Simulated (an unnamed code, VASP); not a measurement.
**One calculation of Y5N, two programs**

```
CELL_PARAMETERS angstrom
0.00000 3.96723 3.96723
3.96723 0.00000 3.96723
3.96723 3.96723 0.00000
ATOMIC_POSITIONS crystal
Y 0.12500 0.62500 0.62500
Y 0.62500 0.62500 0.62500
Y 0.62500 0.12500 0.62500
Y 0.62500 0.62500 0.12500
Y 0.25000 0.25000 0.25000
N 0.00000 0.00000 0.00000
```

Change from the starting cell: species swapped into the DyCu5 type (F-43m, No. 216).

Alike in both runs: task relaxation of cell and atoms; functional PBE; k mesh 4 × 4 × 4; occupations gaussian, width 0.1 eV; no spin polarisation.

```csv
,VASP,unnamed code
version,VASP 6.6.1,unnamed code
potentials or method,"VASP PAW PBE potentials, release 64 (Y_sv, N), cutoff 600 eV","scalar-relativistic, plane waves, PAW"
valence electrons in the cell,60,60
```

```csv
,VASP,unnamed code,unnamed code less VASP
"gap on the k mesh at the Fermi level, each at its own relaxed structure (eV)",none,none,-
relaxed volume (Å³/atom),30.74,30.77,+0.030
relaxed length of the cell vector where the two differ most in proportion (Å),6.390,6.392,+0.0021
```

A gap of «none» marks a metal or a gap that the smearing closes.

Noted on VASP's run: the volume moved by over 15 %.

Time and hardware:

|  | VASP | unnamed code |
| --- | --- | --- |
| wall time | not given | 74 s |
| run on | 1 core | 1 thread |
| processor | Intel Xeon 8259CL | AMD EPYC (Zen 3) |
| launch command | `mpirun -np 1 vasp_std > vasp.out` | `dft run input.yaml --threads 1 --pin off --max-ram 2560MiB --backend cpu --events-out ev --progress --plain --runs-dir out` |

Each run was timed once on a host shared with other jobs, which can slow it. The unnamed code's time covers its whole relaxation, of 8 steps. The unnamed code was a development build. These times show the scale of the cost.
